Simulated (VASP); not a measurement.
**Mo: single point with PBE**

The system is Mo.

```xyz
3
Lattice="4.6700 0.0000 0.0000 -2.3350 4.0443 0.0000 0.0000 0.0000 2.5591" Properties=species:S:1:pos:R:3 pbc="T T T"
Mo    0.0000    0.0000    0.0000
Mo    0.0000    2.6962    1.2796
Mo    2.3350    1.3481    1.2796
```

This isn't the form of Mo at room conditions, which is bcc.

```json
{
  "Program": "VASP 6.6.1",
  "Task": "single point",
  "Functional": "PBE",
  "Potentials or basis": "VASP PAW PBE potentials, release 64 (Mo_sv)",
  "Cutoff": "520 eV",
  "k mesh": "12 × 12 × 18",
  "Occupations": "gaussian, width 0.1 eV",
  "Spin": "no spin polarisation"
}
```

```json
{"Pressure": "0.5 GPa", "Band gap on the k mesh": "zero (bands 21 and 22 overlap by 1.41 eV)"}
```

Stress tensor (GPa, compression positive):
```
0.44 0.00 0.00
0.00 0.44 0.00
0.00 0.00 0.66
```

Levels at points of the mesh, in eV from the Fermi level:
```csv
k point,band 19,band 20,band 21,band 22,band 23,band 24
"(0.00, 0.00, 0.00)",-2.09,-2.09,-0.52,-0.52,1.75,1.75
"(0.50, 0.00, 0.00)",-2.14,-2.14,0.84,1.18,1.95,1.97
"(0.00, 0.00, 0.50)",-1.16,-1.16,0.11,0.11,2.37,2.37
"(0.50, 0.00, 0.50)",-1.81,-0.24,-0.20,1.13,1.20,2.13
```

It took 2.4 min on 1 thread of Intel(R) Xeon(R) Platinum 8488C (Sapphire Rapids), with other jobs on the host, peak memory 0.29 GiB.
